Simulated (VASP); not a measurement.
# CoO (Fm-3m) in VASP: single point with PBEsol

Aim: the single point of CoO with PBEsol.

Everything below comes from runs of VASP 6.6.1. Logs are shortened: lines on timing, memory, paths and dates and some standing lists are left out, and cuts for length are marked.

**1. The cell of the first run**

It takes space group Fm-3m (No. 225, cubic). The conventional cell has a = 4.263 Å, b = 4.263 Å, c = 4.263 Å, α = 90.00°, β = 90.00°, γ = 90.00°. Within 2.8 Å of Co (site symmetry m-3m) lie 6 O at 2.13 Å. Within 2.8 Å of O (site symmetry m-3m) lie 6 Co at 2.13 Å.

**2. Single point, PBEsol, non-collinear spin, typed start, spin-orbit coupling**

INCAR

```
SYSTEM = CoO
PREC     = Accurate       ! precision mode
ENCUT    = 600            ! plane-wave cutoff, eV
EDIFF    = 1E-6           ! SCF threshold, eV
ISMEAR   = -1             ! smearing method
SIGMA    = 0.1            ! smearing width, eV
LREAL    = .FALSE.        ! projectors in reciprocal space
LASPH    = .TRUE.         ! aspherical terms in the spheres
NELM     = 200            ! most SCF steps
ALGO     = Normal         ! electronic algorithm
ISIF     = 2              ! what is computed and relaxed
LWAVE    = .FALSE.        ! write WAVECAR
LCHARG   = .FALSE.        ! write CHGCAR
LNONCOLLINEAR= .TRUE.         ! non-collinear magnetism
MAGMOM   = 0 0 2.5 0 0 0  ! initial moments
LORBIT   = 11             ! projections on sites
LSORBIT  = .TRUE.         ! spin-orbit coupling
GGA_COMPAT= .FALSE.      
LORBMOM  = .TRUE.       
LMAXMIX  = 4              ! l up to which the mixer works
GGA      = PS             ! functional
NBANDS   = 27             ! bands
```

KPOINTS

```
regular mesh
0
G
  6 6 6
  0 0 0
```

POSCAR

```
CoO
1.0
    0.0000000000      2.1315000000      2.1315000000
    2.1315000000      0.0000000000      2.1315000000
    2.1315000000      2.1315000000      0.0000000000
Co O
1 1
Direct
    0.0000000000      0.0000000000      0.0000000000
    0.5000000000      0.5000000000      0.5000000000
```

Potentials or basis: VASP PAW PBE potentials, release 64 (Co, O).

On the command line:

```
$ cat potpaw_PBE.64/Co/POTCAR potpaw_PBE.64/O/POTCAR > POTCAR
$ mpirun -np 1 vasp_ncl > vasp.out
```

OUTCAR:

```text
SYSTEM = CoO
   PREC = Accurate
   ENCUT = 600
   EDIFF = 1E-6
   ISMEAR = -1
   LREAL = .FALSE.
   LASPH = .TRUE.
   NELM = 200
   ISIF = 2
   LNONCOLLINEAR = .TRUE.
   LORBIT = 11
   LSORBIT = .TRUE.
   GGA = PS

 ion  position               nearest neighbor table
   1  0.000  0.000  0.000-   2 2.13   2 2.13   2 2.13   2 2.13   2 2.13   2 2.13
   2  0.500  0.500  0.500-   1 2.13   1 2.13   1 2.13   1 2.13   1 2.13   1 2.13

  LATTYP: Found a face centered cubic cell.
 ALAT       =     4.2630000000

  Lattice vectors:

 A1 = (   0.0000000000,   2.1315000000,   2.1315000000)
 A2 = (   2.1315000000,   0.0000000000,   2.1315000000)
 A3 = (   2.1315000000,   2.1315000000,   0.0000000000)

Analysis of symmetry for initial positions (statically):
=====================================================================
 Subroutine PRICEL returns:
 Original cell was already a primitive cell.

 Routine SETGRP: Setting up the symmetry group for a
 face centered cubic supercell.

 Subroutine GETGRP returns: Found 48 space group operations
 (whereof 48 operations were pure point group operations)
 out of a pool of 48 trial point group operations.

The static configuration has the point symmetry O_h .

Analysis of symmetry for dynamics (positions and initial velocities):
=====================================================================
 Subroutine PRICEL returns:
 Original cell was already a primitive cell.

 Routine SETGRP: Setting up the symmetry group for a
 face centered cubic supercell.

 Subroutine GETGRP returns: Found 48 space group operations
 (whereof 48 operations were pure point group operations)
 out of a pool of 48 trial point group operations.

The dynamic configuration has the point symmetry O_h .

Analysis of structural, dynamic, and magnetic symmetry:
=====================================================================
 Subroutine PRICEL returns:
 Original cell was already a primitive cell.

 Routine SETGRP: Setting up the symmetry group for a
 face centered cubic supercell.

 Subroutine GETGRP returns: Found  8 space group operations
 (whereof  8 operations were pure point group operations)
 out of a pool of 48 trial point group operations.

The overall configuration has the point symmetry C_4h.

 Subroutine INISYM returns: Found  8 space group operations
 (whereof  8 operations are pure point group operations),
 and found     1 'primitive' translations

----------------------------------------------------------------------------------------

                                     Primitive cell

  volume of cell :      19.3681

  direct lattice vectors                    reciprocal lattice vectors
     0.000000000  2.131500000  2.131500000    -0.234576589  0.234576589  0.234576589
     2.131500000  0.000000000  2.131500000     0.234576589 -0.234576589  0.234576589
     2.131500000  2.131500000  0.000000000     0.234576589  0.234576589 -0.234576589

  length of vectors
     3.014396208  3.014396208  3.014396208     0.406298571  0.406298571  0.406298571

  position of ions in fractional coordinates (direct lattice)
     0.000000000  0.000000000  0.000000000
     0.500000000  0.500000000  0.500000000

  ion indices of the primitive-cell ions
   primitive index   ion index
                 1           1
                 2           2

----------------------------------------------------------------------------------------

 KPOINTS: regular mesh

Automatic generation of k-mesh.
 Grid dimensions read from file:
 generate k-points for:    6    6    6

 Generating k-lattice:

  Cartesian coordinates                     Fractional coordinates (reciprocal lattice)
    -0.039096098  0.039096098  0.039096098     0.166666667  0.000000000  0.000000000
     0.039096098 -0.039096098  0.039096098     0.000000000  0.166666667  0.000000000
     0.039096098  0.039096098 -0.039096098     0.000000000  0.000000000  0.166666667

[... 95 lines left out ...]

 number of electron      15.0000007 magnetization      -0.0000000      0.0000000      2.8098333

 Free energy of the ion-electron system (eV)
  ---------------------------------------------------
  ext. energy  EPLUGINS =         0.00000000
  ---------------------------------------------------
  free energy    TOTEN  =       -14.02469225 eV

  energy without entropy =      -13.91158361  energy(sigma->0) =      -13.96813793

 E-fermi :   7.7914     XC(G=0): -12.6484

 val. band max:        7.7883207207   @ k =   0.0000  -0.3333   0.1667
 cond. band min:       7.7999628372   @ k =   0.5000   0.3333   0.1667
 fundamental gap:      0.0116421164
 Fermi energy:         7.7913994832

 k-point     1 :       0.0000    0.0000    0.0000
  band No.  band energies     occupation
      1     -12.4276      1.00000
      2     -11.9427      1.00000
      3       4.5472      1.00000
      4       4.5552      1.00000
      5       4.5618      1.00000
      6       4.5780      1.00000
[... 709 lines left out ...]
     26      22.9656      0.00000
     27      26.6302      0.00000

 [... further k-points ...]

------------------------ aborting loop because EDIFF is reached ----------------------------------------

  FORCE on cell =-STRESS in cart. coord.  units (eV):
  Direction    XX          YY          ZZ          XY          YZ          ZX
  --------------------------------------------------------------------------------------
  -------------------------------------------------------------------------------------
  Total       -1.4907785     -1.4907785     -1.5105495      0.0000000     -0.0000000      0.0000000
  in kB     -123.3211871   -123.3211871   -124.9566937      0.0000031     -0.0000000      0.0000000
  external PRESSURE =    -123.8663560 kB  Pullay stress =       0.0000000 kB

 VOLUME and BASIS-vectors are now :
 -----------------------------------------------------------------------------
  energy-cutoff  :      600.00
  volume of cell :       19.37
      direct lattice vectors                 reciprocal lattice vectors
     0.000000000  2.131500000  2.131500000    -0.234576589  0.234576589  0.234576589
     2.131500000  0.000000000  2.131500000     0.234576589 -0.234576589  0.234576589
     2.131500000  2.131500000  0.000000000     0.234576589  0.234576589 -0.234576589

 POSITION                                       TOTAL-FORCE (eV/Angst)
 -----------------------------------------------------------------------------------
      0.00000      0.00000      0.00000         0.000000      0.000000      0.000000
      2.13150      2.13150      2.13150        -0.000000      0.000000     -0.000000
 -----------------------------------------------------------------------------------
    total drift:                               -0.000000     -0.000000     -0.000000

  FREE ENERGIE OF THE ION-ELECTRON SYSTEM (eV)
  ---------------------------------------------------
  free  energy   TOTEN  =       -14.0246922526 eV

  energy  without entropy=      -13.9115836075  energy(sigma->0) =      -13.96813793

 orbital moment (x)

 # of ion     p       d       tot
 ----------------------------------------
  1         0.000   0.000   0.000
  2        -0.000   0.000  -0.000
 ----------------------------------------
           -0.000   0.000   0.000

 orbital moment (y)

 # of ion     p       d       tot
 ----------------------------------------
  1         0.000  -0.000  -0.000
  2         0.000   0.000   0.000
 ----------------------------------------
            0.000  -0.000  -0.000

 orbital moment (z)

 # of ion     p       d       tot
 ----------------------------------------
  1        -0.000   0.173   0.173
  2         0.001   0.000   0.001
 ----------------------------------------
            0.001   0.173   0.174

 Spin-Orbit-Coupling matrix elements

 Ion:    1  E_soc:     -0.0230612
 l=   1
     0.0000000    -0.0001701    -0.0001640
    -0.0001701     0.0000000    -0.0001701
    -0.0001640    -0.0001701     0.0000000
 l=   2
     0.0000000    -0.0004453     0.0000000    -0.0004453    -0.0025212
    -0.0004453     0.0000000    -0.0023053    -0.0013751    -0.0008145
     0.0000000    -0.0023053     0.0000000    -0.0023053     0.0000000
    -0.0004453    -0.0013751    -0.0023053     0.0000000    -0.0008145
    -0.0025212    -0.0008145     0.0000000    -0.0008145     0.0000000
 l=   3
     0.0000000     0.0000000     0.0000000     0.0000000     0.0000000     0.0000000     0.0000000
     0.0000000     0.0000000     0.0000000     0.0000000     0.0000000     0.0000000     0.0000000
     0.0000000     0.0000000     0.0000000     0.0000000     0.0000000     0.0000000     0.0000000
     0.0000000     0.0000000     0.0000000     0.0000000     0.0000000     0.0000000     0.0000000
     0.0000000     0.0000000     0.0000000     0.0000000     0.0000000     0.0000000     0.0000000
     0.0000000     0.0000000     0.0000000     0.0000000     0.0000000     0.0000000     0.0000000
     0.0000000     0.0000000     0.0000000     0.0000000     0.0000000     0.0000000     0.0000000

 Ion:    2  E_soc:      0.0000066
 l=   1
     0.0000000     0.0000192    -0.0000350
     0.0000192     0.0000000     0.0000192
    -0.0000350     0.0000192     0.0000000
 l=   2
     0.0000000     0.0000000     0.0000000     0.0000000     0.0000000
     0.0000000     0.0000000     0.0000000     0.0000000     0.0000000
     0.0000000     0.0000000     0.0000000     0.0000000     0.0000000
     0.0000000     0.0000000     0.0000000     0.0000000     0.0000000
     0.0000000     0.0000000     0.0000000     0.0000000     0.0000000
 l=   3
     0.0000000     0.0000000     0.0000000     0.0000000     0.0000000     0.0000000     0.0000000
     0.0000000     0.0000000     0.0000000     0.0000000     0.0000000     0.0000000     0.0000000
     0.0000000     0.0000000     0.0000000     0.0000000     0.0000000     0.0000000     0.0000000
     0.0000000     0.0000000     0.0000000     0.0000000     0.0000000     0.0000000     0.0000000
     0.0000000     0.0000000     0.0000000     0.0000000     0.0000000     0.0000000     0.0000000
     0.0000000     0.0000000     0.0000000     0.0000000     0.0000000     0.0000000     0.0000000
     0.0000000     0.0000000     0.0000000     0.0000000     0.0000000     0.0000000     0.0000000

 total charge

# of ion       s       p       d       tot
------------------------------------------
    1        0.296   0.358   7.152   7.806
    2        1.548   3.394   0.000   4.942
--------------------------------------------------
tot          1.843   3.753   7.152  12.748

 magnetization (x)

# of ion       s       p       d       tot
------------------------------------------
    1        0.000   0.000   0.000   0.000
    2        0.000   0.000   0.000   0.000
--------------------------------------------------
tot          0.000   0.000   0.000   0.000

 magnetization (y)

# of ion       s       p       d       tot
------------------------------------------
    1        0.000   0.000   0.000   0.000
    2        0.000   0.000   0.000   0.000
--------------------------------------------------
tot          0.000   0.000   0.000   0.000

 magnetization (z)

# of ion       s       p       d       tot
------------------------------------------
    1        0.020   0.018   2.443   2.481
    2        0.028   0.249   0.000   0.277
--------------------------------------------------
tot          0.048   0.266   2.443   2.758
```

It took 92 s on 1 thread of Intel Xeon 8481C, shared host; peak memory 0.22 GiB.

Results:

```yaml
Free_energy: -14.0247 eV
Pressure: -12.4 GPa
Net_moment: 2.81 μB per cell
Valence_electrons_inside_the_program's_atomic_spheres: Co 7.81; O 4.94
```

Moments on the atoms (μB; x, y, z):
```
Co  0.00 0.00 2.48
O   0.00 0.00 0.28
```

Caveat: the k points lie up to 0.43 Å⁻¹ apart; the PAW data sets were made with another functional, which shifts forces and pressure a little; a cell with one magnetic atom can't hold antiferromagnetic order, which such compounds often take.
